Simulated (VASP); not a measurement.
# TiAl2C2 (P6/mmm) in VASP: notebook

TiAl2C2 is run at these levels: PBE; tasks: single point, relaxation of cell and atoms.

Program: VASP 6.6.1. These are calculated values, not measurements. Logs are shortened: lines on timing, memory, paths and dates and some standing lists are left out, and cuts for length are marked.

**1. The cell of the first run**

The structure is hexagonal, space group P6/mmm (No. 191). Conventional cell: a = 3.634 Å, b = 3.634 Å, c = 8.141 Å, α = 90.00°, β = 90.00°, γ = 120.00°. Ti (site symmetry 6/mmm) has 6 C at 2.10 Å and 2 Al at 2.79 Å within 2.8 Å. Al (site symmetry 6mm) has 7 Al at 2.56 to 3.63 Å and 1 Ti at 2.79 Å and 6 C at 3.49 Å within 3.7 Å. C (site symmetry -6m2) has 3 Ti at 2.10 Å and 3 C at 2.10 Å within 2.8 Å.

The cell was generated, and may not be a known phase.

**2. Single point, PBE**

INCAR

```
PREC = Accurate
ENCUT = 520
EDIFF = 1E-7
ISMEAR = 0
SIGMA = 0.1
LREAL = False
LASPH = True
NELM = 80
ALGO = Normal
ISIF = 2
LWAVE = False
LCHARG = False
GGA = PE
NBANDS = 21
```

KPOINTS

```
Automatic mesh
0
Gamma
  12 12 6
```

POSCAR

```
TiAl2C2
1.0
    3.6343257709      0.0000000000      0.0000000000
   -1.8171628854      3.1474184432      0.0000000000
    0.0000000000      0.0000000000      8.1408180191
Ti Al C
1 2 2
Direct
    0.0000000000      0.0000000000      0.0000000000
    0.0000000000      0.0000000000      0.3426281476
    0.0000000000      0.0000000000      0.6573718524
    0.3333333333      0.6666666667      0.0000000000
    0.6666666667      0.3333333333      0.0000000000
```

Potentials or basis: VASP PAW PBE potentials, release 64 (Ti_sv, Al, C).

On the command line:

```bash
$ cat potpaw_PBE.64/Ti_sv/POTCAR potpaw_PBE.64/Al/POTCAR potpaw_PBE.64/C/POTCAR > POTCAR
$ mpirun -np 1 vasp_std > vasp.out
```

OUTCAR:

```text
PREC = Accurate
   ENCUT = 520
   EDIFF = 1E-7
   ISMEAR = 0
   LREAL = False
   LASPH = True
   NELM = 80
   ISIF = 2
   GGA = PE

 ion  position               nearest neighbor table
   1  0.000  0.000  0.000-   4 2.10   5 2.10   4 2.10   5 2.10   5 2.10   4 2.10   2 2.79   3 2.79

   2  0.000  0.000  0.343-   3 2.56   1 2.79
   3  0.000  0.000  0.657-   2 2.56   1 2.79
   4  0.333  0.667  0.000-   1 2.10   1 2.10   1 2.10
   5  0.667  0.333  0.000-   1 2.10   1 2.10   1 2.10

  LATTYP: Found a hexagonal cell.
 ALAT       =     3.6343257709
 C/A-ratio  =     2.2399802693

  Lattice vectors:

 A1 = (   3.6343257709,   0.0000000000,   0.0000000000)
 A2 = (  -1.8171628854,   3.1474184432,   0.0000000000)
 A3 = (   0.0000000000,   0.0000000000,   8.1408180191)

Analysis of symmetry for initial positions (statically):
=====================================================================
 Subroutine PRICEL returns:
 Original cell was already a primitive cell.

 Routine SETGRP: Setting up the symmetry group for a
 hexagonal supercell.

 Subroutine GETGRP returns: Found 24 space group operations
 (whereof 24 operations were pure point group operations)
 out of a pool of 24 trial point group operations.

The static configuration has the point symmetry D_6h.

Analysis of symmetry for dynamics (positions and initial velocities):
=====================================================================
 Subroutine PRICEL returns:
 Original cell was already a primitive cell.

 Routine SETGRP: Setting up the symmetry group for a
 hexagonal supercell.

 Subroutine GETGRP returns: Found 24 space group operations
 (whereof 24 operations were pure point group operations)
 out of a pool of 24 trial point group operations.

The dynamic configuration has the point symmetry D_6h.

 Subroutine INISYM returns: Found 24 space group operations
 (whereof 24 operations are pure point group operations),
 and found     1 'primitive' translations

----------------------------------------------------------------------------------------

                                     Primitive cell

  volume of cell :      93.1207

  direct lattice vectors                    reciprocal lattice vectors
     3.634325771  0.000000000  0.000000000     0.275154200  0.158860351  0.000000000
    -1.817162885  3.147418443  0.000000000     0.000000000  0.317720703  0.000000000
     0.000000000  0.000000000  8.140818019     0.000000000  0.000000000  0.122837778

  length of vectors
     3.634325771  3.634325771  8.140818019     0.317720703  0.317720703  0.122837778

  position of ions in fractional coordinates (direct lattice)
     0.000000000  0.000000000  0.000000000
     0.000000000  0.000000000  0.342628148
     0.000000000  0.000000000  0.657371852
     0.333333333  0.666666667  0.000000000
     0.666666667  0.333333333  0.000000000

  ion indices of the primitive-cell ions
   primitive index   ion index
                 1           1
                 2           2
                 3           3
                 4           4
                 5           5

----------------------------------------------------------------------------------------

 KPOINTS: Automatic mesh

Automatic generation of k-mesh.
 Grid dimensions read from file:
 generate k-points for:   12   12    6

 Generating k-lattice:

  Cartesian coordinates                     Fractional coordinates (reciprocal lattice)
     0.022929517  0.013238363  0.000000000     0.083333333  0.000000000  0.000000000
     0.000000000  0.026476725  0.000000000     0.000000000  0.083333333  0.000000000
     0.000000000  0.000000000  0.020472963     0.000000000  0.000000000  0.166666667

  Length of vectors
     0.026476725  0.026476725  0.020472963

  Shift w.r.t. Gamma in fractional coordinates (k-lattice)
     0.000000000  0.000000000  0.000000000

 Subroutine IBZKPT returns following result:
 ===========================================

 Found     76 irreducible k-points:

 Following reciprocal coordinates:
            Coordinates               Weight
  0.000000  0.000000  0.000000      1.000000
  0.083333 -0.000000  0.000000      6.000000
  0.166667  0.000000  0.000000      6.000000
  0.250000  0.000000  0.000000      6.000000
  0.333333  0.000000  0.000000      6.000000
  0.416667  0.000000  0.000000      6.000000
[... 16 lines left out ...]
  0.250000  0.000000  0.166667     12.000000
  0.333333  0.000000  0.166667     12.000000
 [... further k-points ...]
   k-points           NKPTS =     76   k-points in BZ     NKDIM =     76   number of bands    NBANDS=     21
   number of dos      NEDOS =    301   number of ions     NIONS =      5
   total plane-waves  NPLWV =  50176
   dimension x,y,z NGX =    28 NGY =   28 NGZ =   64
   dimension x,y,z NGXF=    56 NGYF=   56 NGZF=  128
   ions per type =               1   2   2
   NGX,Y,Z   is equivalent  to a cutoff of  12.81, 12.81, 13.07 a.u.
   NGXF,Y,Z  is equivalent  to a cutoff of  25.62, 25.62, 26.14 a.u.
 SYSTEM =  unknown system
   PREC   = accura    normal or accurate (medium, high low for compatibility)
   ISTART =      0    job   : 0-new  1-cont  2-samecut
   ICHARG =      2    charge: 1-file 2-atom 10-const
   ISPIN  =      1    spin polarized calculation?
   LNONCOLLINEAR =      F non collinear calculations
   LSORBIT =      F    spin-orbit coupling
   LASPH  =      T    aspherical Exc in radial PAW
   ENCUT  =  520.0 eV  38.22 Ry    6.18 a.u.   6.76  6.76 15.14*2*pi/ulx,y,z
   NELM   =     80;   NELMIN=  2; NELMDL= -5     # of ELM steps
   EDIFF  = 0.1E-06   stopping-criterion for ELM
   LREAL  =      F    real-space projection
   EDIFFG = 0.1E-05   stopping-criterion for IOM
   NSW    =      0    number of steps for IOM
   IBRION =     -1    ionic relax: 0-MD 1-quasi-New 2-CG
   NFREE  =      0    steps in history (QN), initial steepest desc. (CG)
   ISIF   =      2    stress and relaxation
   ISYM   =      2    0-nonsym 1-usesym 2-fastsym
   POTIM  = 0.5000    time-step for ionic-motion
   TEBEG  =    0.0;   TEEND  =   0.0 temperature during run
   PSTRESS=    0.0 pullay stress
   NELECT =      26.0000    total number of electrons
   NUPDOWN=      -1.0000    fix difference up-down
   EMIN   =  10.00;   EMAX   =-10.00  energy-range for DOS
   EFERMI =   0.00;   METHOD = LEGACY
   ISMEAR =     0;   SIGMA  =   0.10  broadening in eV -4-tet -1-fermi 0-gaus
   EFERMI_NEDOS =   21; number of points for ismear=-14 and -15
   IALGO  =     38    algorithm
   IMIX   =      4    mixing-type and parameters
     AMIX     =   0.40;   BMIX     =  1.00
     AMIX_MAG =   1.60;   BMIX_MAG =  1.00
  volume/ion in A,a.u.               =      18.62       125.68
  Fermi-wavevector in a.u.,A,eV,Ry     =   1.070000  2.022007 15.577313  1.144900
  Thomas-Fermi vector in A             =   2.205697
   LORBIT       =      0    0 simple, 1 ext, 2 COOP (PROOUT), +10 PAW based schemes
   GGA     = PE    functional components
   LHFCALC =     F    Hartree Fock is set to
   AEXX    =    0.0000 exact exchange contribution
   IVDW    =     0    specifies the selected vdW correction
   LEPSILON=     F    determine dielectric tensor
   LRPA    =     F    only Hartree local field effects (RPA)
 non-spin polarized calculation
 Gauss-broadening in eV      SIGMA  =   0.10
  energy-cutoff  :      520.00
  volume of cell :       93.12
 maximum number of plane-waves:      2544
 NGX is ok and might be reduce to    28

 number of electron      26.0000001 magnetization

 Free energy of the ion-electron system (eV)
  ---------------------------------------------------
  ext. energy  EPLUGINS =         0.00000000
  ---------------------------------------------------
  free energy    TOTEN  =       -25.91116319 eV

  energy without entropy =      -25.89452832  energy(sigma->0) =      -25.90284576

 E-fermi :   4.2252     XC(G=0):  -9.2859

 val. band max:        4.2226414934   @ k =   0.2500   0.2500   0.1667
 cond. band min:       4.2367724569   @ k =   0.2500   0.0000   0.3333
 fundamental gap:      0.0141309634
 Fermi energy:         4.2252384983

 k-point     1 :       0.0000    0.0000    0.0000
  band No.  band energies     occupation
      1     -52.0490      2.00000
      2     -28.4780      2.00000
      3     -28.3178      2.00000
      4     -28.3178      2.00000
      5      -9.1381      2.00000
      6      -2.7886      2.00000
[... 13 lines left out ...]
     20       9.6140      0.00000
     21       9.7031      0.00000

 k-point     2 :       0.0833   -0.0000    0.0000
  band No.  band energies     occupation
      1     -52.0486      2.00000
      2     -28.4773      2.00000
      3     -28.3265      2.00000
      4     -28.3201      2.00000
      5      -9.0369      2.00000
      6      -2.6953      2.00000
[... 13 lines left out ...]
     20       9.3527      0.00000
     21       9.6239      0.00000

 k-point     3 :       0.1667    0.0000    0.0000
  band No.  band energies     occupation
      1     -52.0472      2.00000
      2     -28.4753      2.00000
      3     -28.3500      2.00000
      4     -28.3264      2.00000
      5      -8.7407      2.00000
      6      -2.8868      2.00000
[... 13 lines left out ...]
     20       8.8168      0.00000
     21       9.1556      0.00000

 k-point     4 :       0.2500    0.0000    0.0000
  band No.  band energies     occupation
      1     -52.0453      2.00000
      2     -28.4726      2.00000
      3     -28.3819      2.00000
      4     -28.3350      2.00000
      5      -8.2716      2.00000
      6      -3.7902      2.00000
[... 13 lines left out ...]
     20       8.2856      0.00000
     21       8.4644      0.00000

 k-point     5 :       0.3333    0.0000    0.0000
  band No.  band energies     occupation
      1     -52.0435      2.00000
      2     -28.4698      2.00000
      3     -28.4135      2.00000
      4     -28.3435      2.00000
      5      -7.6667      2.00000
      6      -4.6146      2.00000
[... 13 lines left out ...]
     20       7.9713      0.00000
     21       8.4922      0.00000

 k-point     6 :       0.4167    0.0000    0.0000
  band No.  band energies     occupation
      1     -52.0421      2.00000
      2     -28.4679      2.00000
      3     -28.4365      2.00000
      4     -28.3498      2.00000
      5      -6.9795      2.00000
      6      -5.3832      2.00000
[... 13 lines left out ...]
     20       8.4579      0.00000
     21       8.6007      0.00000

 k-point     7 :       0.5000    0.0000    0.0000
  band No.  band energies     occupation
      1     -52.0416      2.00000
      2     -28.4671      2.00000
      3     -28.4449      2.00000
      4     -28.3521      2.00000
      5      -6.4295      2.00000
      6      -5.9501      2.00000
[... 13 lines left out ...]
     20       8.7088      0.00000
     21       8.7639      0.00000
[... 291 lines left out ...]
      1     -52.0491      2.00000
      2     -28.4780      2.00000
      3     -28.3178      2.00000
      4     -28.3178      2.00000
      5      -9.1378      2.00000
      6      -2.8526      2.00000
[... 13 lines left out ...]
     20       9.6309      0.00000
     21      10.0612      0.00000

 k-point    21 :       0.0833   -0.0000    0.1667
  band No.  band energies     occupation
      1     -52.0486      2.00000
      2     -28.4773      2.00000
      3     -28.3265      2.00000
      4     -28.3201      2.00000
      5      -9.0365      2.00000
      6      -2.7596      2.00000
[... 13 lines left out ...]
     20       9.3708      0.00000
     21      10.1457      0.00000

 k-point    22 :       0.1667    0.0000    0.1667
  band No.  band energies     occupation
      1     -52.0472      2.00000
      2     -28.4753      2.00000
      3     -28.3500      2.00000
      4     -28.3264      2.00000
      5      -8.7403      2.00000
      6      -2.8868      2.00000
[... 13 lines left out ...]
     20       8.8416      0.00000
     21       9.5997      0.00000

 k-point    23 :       0.2500    0.0000    0.1667
  band No.  band energies     occupation
      1     -52.0453      2.00000
      2     -28.4726      2.00000
      3     -28.3819      2.00000
      4     -28.3350      2.00000
      5      -8.2713      2.00000
      6      -3.7902      2.00000
[... 13 lines left out ...]
     20       8.3210      0.00000
     21       8.6549      0.00000

 k-point    24 :       0.3333    0.0000    0.1667
  band No.  band energies     occupation
      1     -52.0435      2.00000
      2     -28.4699      2.00000
      3     -28.4135      2.00000
      4     -28.3436      2.00000
      5      -7.6664      2.00000
      6      -4.6145      2.00000
[... 13 lines left out ...]
     20       7.9167      0.00000
     21       8.4291      0.00000

 [... further k-points ...]
[... 5 lines left out ...]
  --------------------------------------------------------------------------------------
  -------------------------------------------------------------------------------------
  Total        0.0230272      0.0230272     -0.0609757      0.0000000     -0.0000000      0.0000000
  in kB        0.3961925      0.3961925     -1.0491099      0.0000000     -0.0000000      0.0000000
  external PRESSURE =      -0.0855750 kB  Pullay stress =       0.0000000 kB

 VOLUME and BASIS-vectors are now :
 -----------------------------------------------------------------------------
  energy-cutoff  :      520.00
  volume of cell :       93.12
      direct lattice vectors                 reciprocal lattice vectors
     3.634325771  0.000000000  0.000000000     0.275154200  0.158860351  0.000000000
    -1.817162885  3.147418443  0.000000000     0.000000000  0.317720703  0.000000000
     0.000000000  0.000000000  8.140818019     0.000000000  0.000000000  0.122837778

 POSITION                                       TOTAL-FORCE (eV/Angst)
 -----------------------------------------------------------------------------------
      0.00000      0.00000      0.00000        -0.000000      0.000000     -0.000000
      0.00000      0.00000      2.78927        -0.000000      0.000000     -0.004346
      0.00000      0.00000      5.35154        -0.000000     -0.000000      0.004346
     -0.00000      2.09828      0.00000        -0.000000      0.000000     -0.000000
      1.81716      1.04914      0.00000         0.000000     -0.000000     -0.000000
 -----------------------------------------------------------------------------------
    total drift:                               -0.000000      0.000000      0.000000

  FREE ENERGIE OF THE ION-ELECTRON SYSTEM (eV)
  ---------------------------------------------------
  free  energy   TOTEN  =       -25.9111631936 eV

  energy  without entropy=      -25.8945283183  energy(sigma->0) =      -25.90284576
```

It took 68 s on 1 thread of Intel Xeon 6975P-C (Granite Rapids), shared host; peak memory 0.31 GiB.

What came out:

| Item | Value |
| --- | --- |
| Free energy | -25.9112 eV |
| Pressure | 0.0 GPa |
| Largest force | 0.004 eV/Å |
| Band gap on the k mesh | zero (bands 13 and 14 overlap by 2.27 eV) |

Forces on the atoms (eV/Å):
```
Ti   0.000  0.000  0.000
Al   0.000  0.000 -0.004
Al   0.000  0.000  0.004
C    0.000  0.000  0.000
C    0.000  0.000  0.000
```

Stress tensor (GPa, compression positive):
```
 0.04  0.00  0.00
 0.00  0.04  0.00
 0.00  0.00 -0.10
```

[end of part 1 of 2]
